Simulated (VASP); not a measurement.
TiB:

```
CELL_PARAMETERS angstrom
0.00000 2.10100 2.10100
2.10100 0.00000 2.10100
2.10100 2.10100 0.00000
ATOMIC_POSITIONS crystal
Ti 0.25000 0.25000 0.25000
B 0.00000 0.00000 0.00000
```

Base run:

| Item | Value |
| --- | --- |
| Program | VASP 6.6.1 |
| Functional | r2SCAN |
| Potentials or basis | VASP PAW PBE potentials, release 64 (Ti_sv, B) |
| Cutoff | 550 eV |
| k mesh | 12 × 12 × 12 |
| Occupations | fermi-dirac, width 0.05 eV |
| Spin | collinear spin |
| Starting moments | [1.4, 0.0] μB |
| Fixed moment | 1.4 μB |

Its results: pressure 134.6 GPa; site moments Ti +0.75; B +0.45 μB.

Q: The run is repeated on the same cell with these changes: fixed moment from 1.4 μB to 1 μB; moments at the start from [1.4, 0.0] to [1.0, 0.0]. What comes out?

A: Pressure 128.7 GPa; site moments Ti +0.54; B +0.31 μB.

Caveats: the cell stands under pressure; the PAW data sets were made with another functional, which shifts forces and pressure a little; the total moment is fixed, so each spin has its own Fermi level and the state may be an excited one.

Cost: two timed runs behind this (r2SCAN single point; inputs of 2 atoms) took 1.7 min of wall time each, on one MPI rank of Intel Xeon 8481C. Launch command: `mpirun -np 1 vasp_std > vasp.out`. The hosts were shared with other jobs.
